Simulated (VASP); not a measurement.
## Cs3Pt: relaxation of cell and atoms with PBE

Cs3Pt:

```xyz
4
Lattice="5.7777 0.0000 0.0000 0.0000 5.7777 0.0000 0.0000 0.0000 5.7777" Properties=species:S:1:pos:R:3 pbc="T T T"
Cs    0.0000    0.0000    2.8888
Cs    0.0000    2.8888    0.0000
Cs    2.8888    0.0000    0.0000
Pt    2.8888    2.8888    2.8888
```

```yaml
Program: VASP 6.6.1
Task: relaxation of cell and atoms
Functional: PBE
Potentials_or_basis: VASP PAW PBE potentials, release 64 (Cs_sv, Pt)
Cutoff: 500 eV
k_mesh: 4 × 4 × 4
Occupations: fermi-dirac, width 0.1 eV
Spin: no spin polarisation
Dipole_correction: no
Further_INCAR_settings: ALGO = Normal; EDIFF = 1e-07; IBRION = 2; EDIFFG = -0.01; NSW = 60; ISIF = 3
```

```
Relaxed volume                        : 45.72 Å³/atom
Relaxed cell                          : a = 5.676 Å, b = 5.676 Å, c = 5.676 Å, α = 90.00°, β = 90.00°, γ = 90.00°
Space group after relaxing (to 0.1 Å) : Pm-3m (No. 221)
Energy gained by relaxing             : 2.8 meV/atom
Ionic steps                           : 3
Pressure after relaxing               : 0.0 GPa
Band gap on the k mesh                : zero (an odd number of electrons rules out a gap without spin polarisation)
```

Step by step:
```tsv
step	energy change (eV)	largest force (eV/Å)	pressure (GPa)	volume (Å³)
1	0.0000	0.0000	-0.36	192.87
2	-0.0058	0.0000	-0.26	189.85
3	-0.0112	0.0000	0.02	182.87
```

Final structure:
```cif
data_structure
_symmetry_space_group_name_H-M 'P 1'
_symmetry_Int_Tables_number 1
_cell_length_a 5.6761
_cell_length_b 5.6761
_cell_length_c 5.6761
_cell_angle_alpha 90.000
_cell_angle_beta 90.000
_cell_angle_gamma 90.000
_cell_volume 182.87
loop_
_atom_site_label
_atom_site_type_symbol
_atom_site_fract_x
_atom_site_fract_y
_atom_site_fract_z
_atom_site_occupancy
Cs1 Cs 0.00000 0.00000 0.50000 1
Cs2 Cs 0.00000 0.50000 0.00000 1
Cs3 Cs 0.50000 0.00000 0.00000 1
Pt1 Pt 0.50000 0.50000 0.50000 1
```

Levels at points of the mesh, in eV from the Fermi level:
| k point | band 14 | band 15 | band 16 | band 17 | band 18 | band 19 | band 20 | band 21 | band 22 |
| --- | --- | --- | --- | --- | --- | --- | --- | --- | --- |
| (0.00, 0.00, 0.00) | -1.64 | -1.64 | -1.49 | -1.49 | -1.49 | -1.16 | 1.48 | 1.48 | 1.48 |
| (0.50, 0.00, 0.00) | -1.43 | -1.40 | -1.26 | -1.26 | -1.25 | -0.40 | 0.20 | 1.49 | 1.49 |
| (0.50, 0.50, 0.00) | -1.41 | -1.32 | -1.27 | -1.27 | -1.20 | 0.67 | 0.67 | 0.96 | 1.45 |
| (0.50, 0.50, 0.50) | -1.53 | -1.53 | -1.53 | -1.26 | -1.26 | 0.95 | 0.95 | 0.95 | 2.34 |

Run time: 2.2 min on 1 thread of Intel(R) Xeon(R) Processor (Emerald Rapids), on a shared host, peak memory 0.28 GiB.

Caveat: spin-orbit coupling is left out, which moves the levels of the heavy elements.
